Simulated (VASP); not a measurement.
Li2IF: single point with LDA

Crystal: Li2IF.

```xyz
4
Lattice="1.8860 1.0889 5.7252 -1.8860 1.0889 5.7252 0.0000 -2.1777 5.7252" Properties=species:S:1:pos:R:3 pbc="T T T"
F     1.8860    1.0889    5.7252
I     0.0000    0.0000    8.5878
Li    0.0000    0.0000    4.6718
Li    0.0000    0.0000   12.5037
```

| Item | Value |
| --- | --- |
| Program | VASP 6.6.1 |
| Task | single point |
| Functional | LDA |
| Potentials or basis | VASP PAW LDA potentials, release 64 (F, I, Li_sv) |
| Cutoff | 750 eV |
| k mesh | 4 × 4 × 4 |
| Occupations | gaussian, width 0.01 eV |
| Spin | no spin polarisation |

```json
{
  "Pressure": "-2.7 GPa",
  "Largest force": "0.015 eV/Å",
  "Band gap on the k mesh": "1.78 eV"
}
```

Forces in eV/Å, atoms in the order of the input:
```
F    0.000  0.000  0.000
I    0.000  0.000  0.000
Li   0.000  0.000 -0.015
Li   0.000  0.000  0.015
```

Levels at points of the mesh, in eV from the valence-band top:
```csv
k point,band 8,band 9,band 10,band 11,band 12,band 13
"(0.00, 0.00, 0.00)",-2.29,0.00,0.00,1.78,5.38,6.86
"(0.50, 0.00, 0.00)",-4.09,-2.54,-1.15,4.49,4.91,5.40
"(0.50, 0.50, 0.00)",-3.43,-1.94,-1.07,3.35,4.54,5.84
"(0.50, 0.50, 0.50)",-3.53,-0.03,-0.03,3.40,5.56,6.75
```

Wall time 54 s on 1 thread of Intel(R) Xeon(R) Processor (Emerald Rapids), with other jobs on the host, peak memory 0.32 GiB.

Caveat: the k points lie up to 0.49 Å⁻¹ apart; spin-orbit coupling is left out, which moves the levels of the heavy elements.
